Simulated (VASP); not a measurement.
## MoS2: single point with LDA

Crystal: MoS2.

```
Mo S
1.0
     3.10627    0.00000    0.00000
    -1.55314    2.69011    0.00000
     0.00000    0.00000   11.76423
Mo S
2 4
Direct
  0.33333 0.66667 0.25000
  0.66667 0.33333 0.75000
  0.33333 0.66667 0.61771
  0.66667 0.33333 0.11771
  0.33333 0.66667 0.88229
  0.66667 0.33333 0.38229
```

- Program: VASP 6.6.1
- Task: single point
- Functional: LDA
- Potentials or basis: VASP PAW LDA potentials, release 64 (Mo_sv, S)
- Cutoff: 500 eV
- k mesh: 6 × 6 × 2
- Occupations: gaussian, width 0.01 eV
- Spin: no spin polarisation
- Dipole correction: no
- Further INCAR settings: ALGO = Normal; EDIFF = 1e-06; NBANDS = 35

- Pressure: 2.1 GPa
- Largest force: 0.014 eV/Å
- Band gap on the k mesh: 0.58 eV (least direct gap 1.80 eV)

Forces on the atoms (eV/Å):
```
Mo   0.000  0.000  0.000
Mo   0.000  0.000  0.000
S    0.000  0.000 -0.014
S    0.000  0.000 -0.014
S    0.000  0.000  0.014
S    0.000  0.000  0.014
```

Levels at points of the mesh, in eV from the valence-band top:
| k point | band 22 | band 23 | band 24 | band 25 | band 26 | band 27 | band 28 | band 29 | band 30 | band 31 |
| --- | --- | --- | --- | --- | --- | --- | --- | --- | --- | --- |
| (0.00, 0.00, 0.00) | -2.28 | -2.28 | -1.58 | -1.01 | 0.00 | 2.06 | 2.06 | 2.10 | 2.10 | 2.19 |
| (0.50, 0.00, 0.00) | -2.70 | -1.91 | -1.69 | -1.55 | -1.50 | 1.61 | 1.68 | 1.93 | 2.36 | 2.71 |
| (0.00, 0.00, 0.50) | -2.32 | -2.32 | -2.32 | -0.27 | -0.27 | 2.06 | 2.06 | 2.06 | 2.06 | 2.37 |
| (0.50, 0.00, 0.50) | -2.94 | -1.73 | -1.73 | -1.58 | -1.58 | 1.64 | 1.64 | 2.17 | 2.17 | 3.15 |

Run time: 54 s on 1 thread of Intel Xeon 8481C, on a shared host, peak memory 0.19 GiB.

A k mesh can miss the band edges.
